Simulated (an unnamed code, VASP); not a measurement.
**Two plane-wave programs on MgCd2S3**

```
Mg Cd S
1.0
     4.24274    0.00000    0.00000
    -2.12137    3.67432    0.00000
     0.00000    0.00000    7.45023
Mg Cd S
1 2 3
Direct
  0.00000 0.00000 0.50000
  0.66667 0.33333 0.18576
  0.33333 0.66667 0.81424
  0.66667 0.33333 0.85048
  0.33333 0.66667 0.14952
  0.00000 0.00000 0.00000
```

Change from the starting cell: species swapped into the Ca2H3Br type (P-3m1, No. 164).

Alike in both runs: task relaxation of cell and atoms; functional PBE; k mesh 6 × 6 × 4; occupations gaussian, width 0.1 eV; no spin polarisation.

```csv
,VASP,unnamed code
version,VASP 6.6.1,unnamed code
potentials or method,"VASP PAW PBE potentials, release 64 (Mg, Cd, S)","scalar-relativistic, plane waves, PAW"
plane-wave cutoff (eV),600,420
valence electrons in the cell,44,68
```

|  | VASP | unnamed code | unnamed code less VASP |
| --- | --- | --- | --- |
| gap on the k mesh at the Fermi level, each at its own relaxed structure (eV) | 0.91 | 0.91 | +0.008 |
| relaxed volume (Å³/atom) | 19.80 | 19.83 | +0.030 |
| relaxed length of the cell vector where the two differ most in proportion (Å) | 9.352 | 9.380 | +0.0278 |

VASP's potentials hold 44 valence electrons a cell and the unnamed code's 68, so a difference there can come from the potentials and not from the codes.

Time and hardware:

- unnamed code: 249 s of wall time on 1 thread of an Intel Xeon at 2.5 GHz (Skylake/Cascade Lake), started by `dft run input.yaml --threads 1 --pin off --max-ram 2560MiB --backend cpu --events-out ev --progress --plain --runs-dir out`.

Each time is that of a single run on a host shared with other jobs, which can slow it. The unnamed code's time covers its whole relaxation, of 18 steps. The unnamed code was a development build. These times show the scale of the cost.
